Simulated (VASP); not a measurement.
# P (R-3m) in VASP: further runs, part 2 of 2

VASP 6.6.1.

### Step 4. Single point, PBE-based screened hybrid with 15 % exact exchange

File POSCAR:

```
P
1.0
    1.7257251780      0.9963478961      3.1296800121
   -1.7257251780      0.9963478961      3.1296800121
    0.0000000000     -1.9926957921      3.1296800121
P
2
Direct
    0.7729197500      0.7729197500      0.7729197500
    0.2270802500      0.2270802500      0.2270802500
```

File INCAR.step1:

```
PREC = Accurate
ENCUT = 520
EDIFF = 1E-5
ISMEAR = -1
SIGMA = 0.05
LREAL = F
LASPH = T
NELM = 60
ALGO = Normal
ISIF = 2
LWAVE = T
LCHARG = F
GGA = PE
NBANDS = 12
```

File INCAR.step2:

```
PREC = Accurate
ENCUT = 520
EDIFF = 1E-6
ISMEAR = -1
SIGMA = 0.05
LREAL = F
LASPH = T
NELM = 60
ALGO = Normal
ISIF = 2
LWAVE = F
LCHARG = F
GGA = PE
LHFCALC = T
AEXX = 0.15
HFSCREEN = 0.2
PRECFOCK = Normal
ISTART = 1
NBANDS = 12
```

File KPOINTS:

```
Automatic mesh
0
Gamma
  5 5 5
```

Potentials or basis: VASP PAW PBE potentials, release 64 (P).

Started as:

```sh
$ cat potpaw_PBE.64/P/POTCAR > POTCAR
$ cp INCAR.step1 INCAR
$ mpirun -np 1 vasp_std > vasp.out
$ cp INCAR.step2 INCAR
$ mpirun -np 1 vasp_std > vasp.out
```

OUTCAR:

```text
PREC = Accurate
   ENCUT = 520
   EDIFF = 1E-6
   ISMEAR = -1
   LREAL = F
   LASPH = T
   NELM = 60
   ISIF = 2
   GGA = PE
   LHFCALC = T
   AEXX = 0.15
   HFSCREEN = 0.2
   PRECFOCK = Normal
   ISTART = 1

 ion  position               nearest neighbor table
   1  0.773  0.773  0.773-   2 2.29   2 2.29   2 2.29   2 2.82   2 2.82   2 2.82
   2  0.227  0.227  0.227-   1 2.29   1 2.29   1 2.29   1 2.82   1 2.82   1 2.82

[... 475 lines left out ...]
     12      22.0813      0.00000

------------------------ aborting loop because EDIFF is reached ----------------------------------------

  FORCE on cell =-STRESS in cart. coord.  units (eV):
  Direction    XX          YY          ZZ          XY          YZ          ZX
  --------------------------------------------------------------------------------------
  -------------------------------------------------------------------------------------
  Total        0.0072615      0.0072615     -0.1123090      0.0000000     -0.0000000      0.0000000
  in kB        0.3603339      0.3603339     -5.5730295      0.0000000     -0.0000000      0.0000000
  external PRESSURE =      -1.6174539 kB  Pullay stress =       0.0000000 kB

 VOLUME and BASIS-vectors are now :
 -----------------------------------------------------------------------------
  energy-cutoff  :      520.00
  volume of cell :       32.29
      direct lattice vectors                 reciprocal lattice vectors
     1.725725178  0.996347896  3.129680012     0.289733271  0.167277582  0.106507161
    -1.725725178  0.996347896  3.129680012    -0.289733271  0.167277582  0.106507161
     0.000000000 -1.992695792  3.129680012     0.000000000 -0.334555164  0.106507161

 POSITION                                       TOTAL-FORCE (eV/Angst)
 -----------------------------------------------------------------------------------
      0.00000      0.00000      7.25697         0.000000      0.000000      0.139407
      0.00000      0.00000      2.13207         0.000000     -0.000000     -0.139407
 -----------------------------------------------------------------------------------
    total drift:                               -0.000000      0.000000     -0.000000

  FREE ENERGIE OF THE ION-ELECTRON SYSTEM (eV)
  ---------------------------------------------------
  free  energy   TOTEN  =       -11.9121892940 eV

  energy  without entropy=      -11.9077866073  energy(sigma->0) =      -11.90998795
```

OSZICAR.step1:

```text
N       E                     dE             d eps       ncg     rms          rms(c)
DAV:   1     0.214300831275E+02    0.21430E+02   -0.45430E+03   456   0.717E+02
DAV:   2    -0.952061701206E+01   -0.30951E+02   -0.29679E+02   592   0.118E+02
DAV:   3    -0.107023608963E+02   -0.11817E+01   -0.11763E+01   588   0.213E+01
DAV:   4    -0.107089855415E+02   -0.66246E-02   -0.66230E-02   540   0.197E+00
DAV:   5    -0.107090424390E+02   -0.56898E-04   -0.56898E-04   600   0.176E-01    0.706E+00
DAV:   6    -0.106872870068E+02    0.21755E-01   -0.10802E-02   544   0.573E-01    0.418E+00
DAV:   7    -0.106773774432E+02    0.99096E-02   -0.17705E-02   544   0.822E-01    0.110E-01
DAV:   8    -0.106774589355E+02   -0.81492E-04   -0.17742E-03   540   0.275E-01    0.628E-02
DAV:   9    -0.106774962264E+02   -0.37291E-04   -0.99623E-05   576   0.636E-02    0.441E-02
DAV:  10    -0.106775136229E+02   -0.17396E-04   -0.15006E-05   512   0.246E-02    0.927E-03
DAV:  11    -0.106775152950E+02   -0.16721E-05   -0.21350E-06   332   0.107E-02
   1 F= -.10677515E+02 E0= -.10674741E+02  d E =-.554886E-02
```

Wall time 11 min (1 thread of Intel Xeon Platinum 8259CL at 2.50GHz (Skylake/Cascade Lake), shared host); peak memory 0.25 GiB.

Results:

- Free energy: -11.9122 eV
- Pressure: -0.2 GPa
- Largest force: 0.139 eV/Å
- Band gap on the k mesh: zero (bands 5 and 6 overlap by 0.01 eV)

Forces in eV/Å, atoms in the order of the input:
```
P    0.000  0.000  0.139
P    0.000  0.000 -0.139
```

Levels at points of the mesh, in eV from the Fermi level:
| k point | band 2 | band 3 | band 4 | band 5 | band 6 | band 7 | band 8 | band 9 |
| --- | --- | --- | --- | --- | --- | --- | --- | --- |
| (0.00, 0.00, 0.00) | -4.06 | -3.63 | -3.34 | -3.34 | 1.48 | 2.84 | 2.84 | 6.08 |

Caveat: the k points lie up to 0.44 Å⁻¹ apart; the PAW data sets were made with another functional, which shifts forces and pressure a little.

### Step 5. Single point, PBE-based screened hybrid with 20 % exact exchange

POSCAR is that of step 4.

File INCAR.step1:

```
SYSTEM = P
PREC = Accurate
ENCUT = 520
EDIFF = 1E-5
ISMEAR = -1
SIGMA = 0.05
LREAL = .False.
LASPH = .True.
NELM = 100
ALGO = Normal
ISIF = 2
LWAVE = .True.
LCHARG = .False.
NBANDS = 12
GGA = PE
```

File INCAR.step2:

```
SYSTEM = P
PREC = Accurate
ENCUT = 520
EDIFF = 1E-6
ISMEAR = -1
SIGMA = 0.05
LREAL = .False.
LASPH = .True.
NELM = 100
ALGO = Normal
ISIF = 2
LWAVE = .False.
LCHARG = .False.
GGA = PE
LHFCALC = .True.
AEXX = 0.2
HFSCREEN = 0.2
PRECFOCK = Normal
NBANDS = 12
ISTART = 1
```

File KPOINTS:

```
regular mesh
0
Gamma
  5 5 5
  0 0 0
```

Started as:

```sh
$ cat potpaw_PBE.64/P/POTCAR > POTCAR
$ cp INCAR.step1 INCAR
$ mpirun -np 1 vasp_std > vasp.out
$ cp INCAR.step2 INCAR
$ mpirun -np 1 vasp_std > vasp.out
```

Wall time 12 min (1 thread of Intel Xeon Platinum 8259CL at 2.50GHz (Skylake/Cascade Lake), shared host); peak memory 0.25 GiB.

The run converged. Its results:

```yaml
Free_energy: -12.3300 eV
Pressure: -0.8 GPa
Largest_force: 0.203 eV/Å
Band_gap_on_the_k_mesh: zero (filled and empty bands overlap)
```

Forces in eV/Å, atoms in the order of the input:
```
P    0.000  0.000  0.203
P    0.000  0.000 -0.203
```

Stress tensor (GPa, compression positive):
```
-0.73  0.00  0.00
 0.00 -0.73  0.00
 0.00  0.00 -1.02
```

Levels at points of the mesh, in eV from the Fermi level:
| k point | band 1 | band 2 | band 3 | band 4 | band 5 | band 6 | band 7 | band 8 | band 9 | band 10 |
| --- | --- | --- | --- | --- | --- | --- | --- | --- | --- | --- |
| (0.00, 0.00, 0.00) | -18.33 | -4.20 | -3.79 | -3.50 | -3.50 | 1.51 | 2.90 | 2.90 | 6.17 | 6.17 |

Caveat: the k points lie up to 0.44 Å⁻¹ apart; the PAW data sets were made with another functional, which shifts forces and pressure a little.

### Step 6. Single point, PBE-based screened hybrid with 25 % exact exchange

POSCAR is that of step 5.

Changes to INCAR.step1 since step 5:

```diff
@@ -8,3 +8,3 @@
 LASPH = .True.
-NELM = 100
+NELM = 80
 ALGO = Normal
@@ -12,3 +12,2 @@
 LWAVE = .True.
-LCHARG = .False.
 NBANDS = 12
```

File INCAR.step2:

```
SYSTEM = P
PREC = Accurate
ENCUT = 520
EDIFF = 1E-7
ISMEAR = -1
SIGMA = 0.05
LREAL = .False.
LASPH = .True.
NELM = 80
ALGO = Normal
ISIF = 2
LWAVE = .False.
LCHARG = .True.
GGA = PE
LHFCALC = .True.
AEXX = 0.25
HFSCREEN = 0.2
PRECFOCK = Normal
LELF = .True.
LVHAR = .True.
NBANDS = 12
ISTART = 1
```

KPOINTS is that of step 5.

Potentials or basis: VASP PAW PBE potentials, release 64 (P).

Started as:

```sh
$ cat potpaw_PBE.64/P/POTCAR > POTCAR
$ cp INCAR.step1 INCAR
$ mpirun -np 1 vasp_std > vasp.out
$ cp INCAR.step2 INCAR
$ mpirun -np 1 vasp_std > vasp.out
```

It took 14 min on 1 thread of Intel Xeon Platinum 8259CL at 2.50GHz (Skylake/Cascade Lake), shared host; peak memory 0.25 GiB.

It converged, with:

```yaml
Free_energy: -12.7510 eV
Pressure: -1.5 GPa
Largest_force: 0.268 eV/Å
Band_gap_on_the_k_mesh: zero (filled and empty bands touch)
```

Forces on the atoms (eV/Å):
```
P    0.000  0.000  0.268
P    0.000  0.000 -0.268
```

Levels at points of the mesh, in eV from the Fermi level:
| k point | band 3 | band 4 | band 5 | band 6 | band 7 | band 8 |
| --- | --- | --- | --- | --- | --- | --- |
| (0.00, 0.00, 0.00) | -3.96 | -3.66 | -3.66 | 1.55 | 2.96 | 2.96 |

Caveat: the k points lie up to 0.44 Å⁻¹ apart; the PAW data sets were made with another functional, which shifts forces and pressure a little.

### Step 7. The runs side by side

| level | share of exact exchange | gap on the mesh (eV) | pressure (GPa) | largest force (eV/Å) |
| --- | --- | --- | --- | --- |
| PBE-based screened hybrid with 5 % exact exchange | 0.05 | none | 1.2 | 0.01 |
| PBE-based screened hybrid with 10 % exact exchange | 0.1 | none | 0.5 | 0.08 |
| PBE-based screened hybrid with 15 % exact exchange | 0.15 | none | -0.2 | 0.14 |
| PBE-based screened hybrid with 20 % exact exchange | 0.2 | none | -0.8 | 0.20 |
| PBE-based screened hybrid with 25 % exact exchange | 0.25 | none | -1.5 | 0.27 |

Alike in all rows: task single point; potentials or basis VASP PAW PBE potentials, release 64 (P); no spin polarisation; cell as given; k mesh 5 × 5 × 5; cutoff (eV) 520; smearing fermi-dirac 0.05 eV.

Caveats: all runs use coarse meshes; the PAW data sets were made with another functional, which shifts forces and pressure a little.

Total energies depend on the potentials used, so only differences within one code and one set of settings carry meaning.
